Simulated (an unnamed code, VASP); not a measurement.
# ZnS: VASP beside the unnamed code

```
Zn S
1.0
     0.00000    2.70465    2.70465
     2.70465    0.00000    2.70465
     2.70465    2.70465    0.00000
Zn S
1 1
Direct
  0.00000 0.00000 0.00000
  0.72712 0.75000 0.75000
```

Change from the starting cell: all S atoms moved +0.087 Å, as atom 2 towards its neighbour atom 2 (S) at 3.825 Å.

Alike in both runs: task single point; functional LDA; k mesh 10 × 10 × 10; occupations gaussian, width 0.05 eV; no spin polarisation.

```csv
,VASP,unnamed code
version,VASP 6.6.1,unnamed code
potentials or method,"VASP PAW LDA potentials, release 64 (Zn, S)","scalar-relativistic, plane waves, PAW"
plane-wave cutoff (eV),520,420
valence electrons in the cell,18,18
```

The unnamed code gave:

| Quantity | Value |
| --- | --- |
| gap on the k mesh at the Fermi level (eV) | 1.78 |
| least direct gap on the mesh (eV) | 1.78 |
| pressure (GPa) | -4.5 |
| traceless stress, the component that is largest in VASP (GPa) | -1.12 |
| rms of the force components (eV/Å) | 0.278 |

Task: What did VASP give for the same quantities?

Result: gap on the k mesh at the Fermi level (eV): 1.81; least direct gap on the mesh (eV): 1.81; pressure (GPa): -4.3; traceless stress, the component that is largest in VASP (GPa): -1.14; rms of the force components (eV/Å): 0.281.

LDA's correlation is that of Perdew and Zunger in VASP and of Perdew and Wang (1992) in the unnamed code. Atom by atom the forces differ by 0.003 eV/Å (rms over components).
